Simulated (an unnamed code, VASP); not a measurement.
**ZrO2: VASP beside the unnamed code**

```xyz
12
Lattice="5.1896 0.0000 -0.0120 0.0000 5.2421 0.0000 -0.8921 0.0000 5.3037" Properties=species:S:1:pos:R:3 pbc="T T T"
Zr    3.0537    5.0125    4.1811
Zr    3.4998    2.8506    1.5292
Zr    0.7977    2.3915    3.7625
Zr    1.2437    0.2296    1.1107
O    -0.4211    0.9103    4.5074
O     0.0250    1.7108    1.8555
O     2.8273    1.3459    0.1232
O     1.9162    3.9670    2.5167
O     2.3813    1.2751    2.7751
O     1.4701    3.8962    5.1686
O     4.2724    3.5313    3.4362
O     4.7185    4.3318    0.7843
```

Alike in both runs: task single point; functional PBE; k mesh 4 × 4 × 4; occupations gaussian, width 0.02 eV; no spin polarisation.

```csv
,VASP,unnamed code
version,VASP 6.6.1,unnamed code
potentials or method,"VASP PAW PBE potentials, release 64 (Zr_sv, O)","scalar-relativistic, plane waves, PAW"
plane-wave cutoff (eV),600,420
valence electrons in the cell,96,96
```

|  | VASP | unnamed code | unnamed code less VASP |
| --- | --- | --- | --- |
| gap on the k mesh at the Fermi level (eV) | 3.64 | 3.65 | +0.005 |
| least direct gap on the mesh (eV) | 3.71 | 3.71 | +0.004 |
| pressure (GPa) | 0.1 | 0.0 | -0.10 |
| rms of the force components (eV/Å) | 0.007 | 0.000 | -0.0064 |

Atom by atom the forces differ by 0.007 eV/Å (rms over components).

Run times:

|  | VASP | unnamed code |
| --- | --- | --- |
| wall time | not given | 19 s |
| run on | 1 core | 8 threads |
| processor | virtual AMD Turin | Arm Neoverse V1 |
| launch command | `mpirun -np 1 vasp_std > vasp.out` | `dft run input.yaml --threads 8 --pin off --max-ram 16384MiB --backend cpu --events-out ev --progress --plain --runs-dir out` |

Each run was timed once on a shared host, so it is rough. A time includes anything else that the run computed. The unnamed code was a development build. These times show the scale of the cost.
